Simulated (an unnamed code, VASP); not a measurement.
# One calculation of Si4Mo3, two programs

Contents of INCAR:

```
SYSTEM = Si4Mo3
PREC = Accurate
ENCUT = 600
EDIFF = 1E-6
ISMEAR = 0
SIGMA = 0.2
LREAL = .FALSE.
LASPH = .TRUE.
NELM = 100
ALGO = Normal
ISIF = 3
LWAVE = .FALSE.
LCHARG = .FALSE.
GGA = PE
IBRION = 2
NSW = 36
EDIFFG = -0.08
```

KPOINTS

```
regular mesh
0
G
  4 4 2
  0 0 0
```

Contents of POSCAR:

```
Si4Mo3
1.0
    4.2743416400      0.0000000000      0.0000000000
   -2.1371708200      3.7016884500      0.0000000000
    0.0000000000      0.0000000000      7.9512700000
Si Mo
4 3
Direct
    0.0000000000      0.0000000000      0.7412927300
    0.0000000000      0.0000000000      0.2587072700
    0.3333333300      0.6666666700      0.1270093100
    0.6666666700      0.3333333300      0.8729906900
    0.5000000000      0.0000000000      0.5000000000
    0.0000000000      0.5000000000      0.5000000000
    0.5000000000      0.5000000000      0.5000000000
```

Input for the unnamed code:

```yaml
crystal:
  lattice:
    - [4.27434164, 0.0, 0.0]
    - [-2.13717082, 3.70168845, 0.0]
    - [0.0, 0.0, 7.95127]
  atoms:
    - { symbol: Si, position: [0.0, 0.0, 0.74129273] }
    - { symbol: Si, position: [0.0, 0.0, 0.25870727] }
    - { symbol: Si, position: [0.33333333, 0.66666667, 0.12700931] }
    - { symbol: Si, position: [0.66666667, 0.33333333, 0.87299069] }
    - { symbol: Mo, position: [0.5, 0.0, 0.5] }
    - { symbol: Mo, position: [0.0, 0.5, 0.5] }
    - { symbol: Mo, position: [0.5, 0.5, 0.5] }
basis:
  ecutwfc: 420
kpoints:
  mp_grid: { grid: [4, 4, 2] }
hamiltonian:
  xc: pbe
scf:
  occupations: { method: gaussian, width: 0.2 }
  lower_state_search: "off"
output:
  forces: true
  stress: true
  eigenvalues: true
relax:
  adjacent_minimum: "off"
  f_tol: 0.08
  max_steps: 16
  cell: { stress_tol: 0.8 }
```

Alike in both runs: task relaxation of cell and atoms; functional PBE; k mesh 4 × 4 × 2; occupations gaussian, width 0.2 eV; no spin polarisation.

```csv
,VASP,unnamed code
version,VASP 6.6.1,unnamed code
potentials or method,"VASP PAW PBE potentials, release 64 (Si, Mo_sv), cutoff 600 eV","scalar-relativistic, plane waves, PAW"
valence electrons in the cell,58,58
```

```tsv
	VASP	unnamed code	unnamed code less VASP
gap on the k mesh at the Fermi level, each at its own relaxed structure (eV)	none	none	-
relaxed volume (Å³/atom)	15.20	15.15	-0.050
relaxed cell length with the largest relative difference (Å)	5.214	5.204	-0.0098
```

A gap of «none» marks a metal or a gap that the smearing closes.

The k mesh is coarse, so the values compare programs but aren't converged. Noted on VASP's run: the volume moved by over 15 %.

How long it took:

|  | unnamed code | VASP |
| --- | --- | --- |
| wall time | 31 s | not given |
| run on | 1 thread | 1 core |
| processor | Intel Xeon 6975P-C (Granite Rapids) | Intel Xeon Platinum 8559C (Emerald Rapids) |
| launch command | `dft run input.yaml --threads 1 --pin off --max-ram 2560MiB --backend cpu --events-out ev --progress --plain --runs-dir out` | `mpirun -np 1 vasp_std > vasp.out` |

Each time is that of a single run on a host shared with other jobs, which can slow it. The unnamed code's time covers its whole relaxation, of 17 steps. The unnamed code was a development build. These times show the scale of the cost.
